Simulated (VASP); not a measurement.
GaP, 4 atoms in the cell. It takes space group P4/nmm (No. 129, tetragonal). The conventional cell has a = 4.252 Å, b = 4.252 Å, c = 4.286 Å, α = 90.00°, β = 90.00°, γ = 90.00°. Ga (site symmetry -4m2) has 8 P at 2.71 to 3.36 Å and 4 Ga at 3.01 Å within 3.6 Å. Within 3.6 Å of P (site symmetry 4mm) lie 8 Ga at 2.71 to 3.36 Å and 4 P at 3.14 Å. 

| Item | Value |
| --- | --- |
| Program | VASP 6.6.1 |
| Task | single point |
| Functional | PBE |
| Potentials or basis | VASP PAW PBE potentials, release 64 (Ga_d, P) |
| Cutoff | 520 eV |
| k mesh | 4 × 4 × 4 |
| Occupations | gaussian, width 0.1 eV |
| Spin | no spin polarisation |
| Dipole correction | no |
| Further INCAR settings | ALGO = Normal; EDIFF = 1e-06; NBANDS = 26 |

Potentials or basis: VASP PAW PBE potentials, release 64 (Ga_d, P).

Run with:

```bash
$ cat potpaw_PBE.64/Ga_d/POTCAR potpaw_PBE.64/P/POTCAR > POTCAR
$ mpirun -np 1 vasp_std > vasp.out
```

Hardware: 1 thread of AMD EPYC 7R43 64-Core Processor (Zen 3) (shared host).

Problem. Estimate the wall time of this run.

Solution. Wall time 21 s on 1 thread of AMD EPYC 7R43 64-Core Processor (Zen 3) (shared host), peak memory 0.15 GiB. Counts: scf iterations 12, k points 18.
